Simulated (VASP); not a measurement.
Runs of VASP 6.6.1 on PbO2. The structure is that of space group Fm-3m (No. 225), or close to it. The cells are those of the table. 

```tsv
task	cell	gap on the mesh (eV)	pressure (GPa)
single point	a = 3.729 Å, angles 60.0°, 3 atoms	none	0.3
relaxation of cell and atoms	relaxed from a = 3.635 Å, angles 60.0°, 3 atoms	none	-0.2
relaxation of cell and atoms	relaxed to 5 GPa from a = 3.635 Å, angles 60.0°, 3 atoms	none	4.9
single point	a = 3.695 Å, angles 60.0°, 3 atoms	none	(a)
```

Alike in all rows: level LDA; potentials or basis VASP PAW LDA potentials, release 64 (Pb_d, O); no spin polarisation; k mesh 6 × 6 × 6; cutoff (eV) 600; smearing fermi-dirac 0.05 eV.

Problem. Fill in the values left out.

Solution. (a) 5.4.

Caveats: spin-orbit coupling is left out, which moves the levels of the heavy elements; the cell is relaxed towards a set pressure, so the run minimises the enthalpy, not the energy (at least some runs); the cell stands under pressure (at least some runs).

A k mesh can miss the band edges, and the runs leave out spin-orbit coupling on Pb.

A gap of «none» marks levels without a gap at the run's occupations.

Wall-clock times with 3 atoms in the input: LDA single point (2 runs), 16 to 23 s each; LDA cell relaxation (2 runs), 31 to 73 s each. They ran on one MPI rank of Intel Xeon 8481C. Launch command: `mpirun -np 1 vasp_std > vasp.out`. The times give a sense of scale, and aren't a controlled comparison. The hosts were shared with other jobs, which can slow a run.
